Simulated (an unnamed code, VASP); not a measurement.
## InAs in VASP and in the unnamed code

File POSCAR:

```
InAs
1.0
    0.0000000000      2.9324068542      3.1819837034
    2.9324068542      0.0000000000      3.1819837034
    2.9324068542      2.9324068542      0.0000000000
In As
1 1
Direct
    0.0000000000      0.0000000000      0.0000000000
    0.2500000000      0.2500000000      0.2500000000
```

The input INCAR.step1:

```
SYSTEM = InAs
ALGO = Normal
EDIFF = 1E-5
ENCUT = 560
GGA = PE
GGA_COMPAT = .False.
ISMEAR = -1
LASPH = .True.
LCHARG = .False.
LREAL = .False.
LWAVE = .True.
NBANDS = 21
NELM = 120
PREC = Accurate
SIGMA = 0.02
```

File INCAR.step2:

```
SYSTEM = InAs
ALGO = Normal
EDIFF = 1E-6
ENCUT = 560
GGA_COMPAT = .False.
ISIF = 2
ISMEAR = -1
ISTART = 1
LASPH = .True.
LCHARG = .False.
LMIXTAU = .True.
LREAL = .False.
LWAVE = .False.
METAGGA = R2SCAN
NBANDS = 21
NELM = 120
PREC = Accurate
SIGMA = 0.02
```

File KPOINTS:

```
k-points
0
Gamma
  8 8 8
  0 0 0
```

Input for the unnamed code:

```yaml
crystal:
  lattice:
    - [0.0, 2.9324068542, 3.1819837034]
    - [2.9324068542, 0.0, 3.1819837034]
    - [2.9324068542, 2.9324068542, 0.0]
  atoms:
    - { symbol: In, position: [0.0, 0.0, 0.0] }
    - { symbol: As, position: [0.25, 0.25, 0.25] }
kpoints:
  mp_grid: { grid: [8, 8, 8] }
  band_path:
    path:
      - [0.0, 0.0, 0.0]
      - [-0.5, -0.5, 0.0]
      - [-0.375, -0.375, 0.25]
      - [-0.375, 0.0, 0.375]
      - [0.0, 0.0, 0.5]
      - [-0.5, -0.25, 0.25]
    npoints: 1
hamiltonian:
  xc: r2scan
scf:
  occupations: { method: fermi_dirac, width: 0.02 }
  n_extra_bands: 4
output:
  forces: true
  stress: true
  eigenvalues: true
```

Change from the starting cell: epitaxial_xy strain -4.0%.

Alike in both runs: task single point; functional r2SCAN; k mesh 8 × 8 × 8; occupations fermi-dirac, width 0.02 eV; no spin polarisation.

|  | VASP | unnamed code |
| --- | --- | --- |
| version | VASP 6.6.1 | unnamed code |
| potentials or method | VASP PAW PBE potentials, release 64 (In_d, As_d) | plane waves, PAW |
| plane-wave cutoff (eV) | 560 | 500 |
| valence electrons in the cell | 28 | 28 |

The unnamed code gave:

* pressure (GPa): 2.4
* traceless stress, the component that is largest in VASP (GPa): -2.39

Question: What did VASP give for the same quantities?

Answer: Pressure (GPa): 2.4; traceless stress, the component that is largest in VASP (GPa): -2.38.

VASP's potentials were made for PBE, not for r2SCAN. The functional is the same, so the differences come from potentials, cutoffs and numerics.
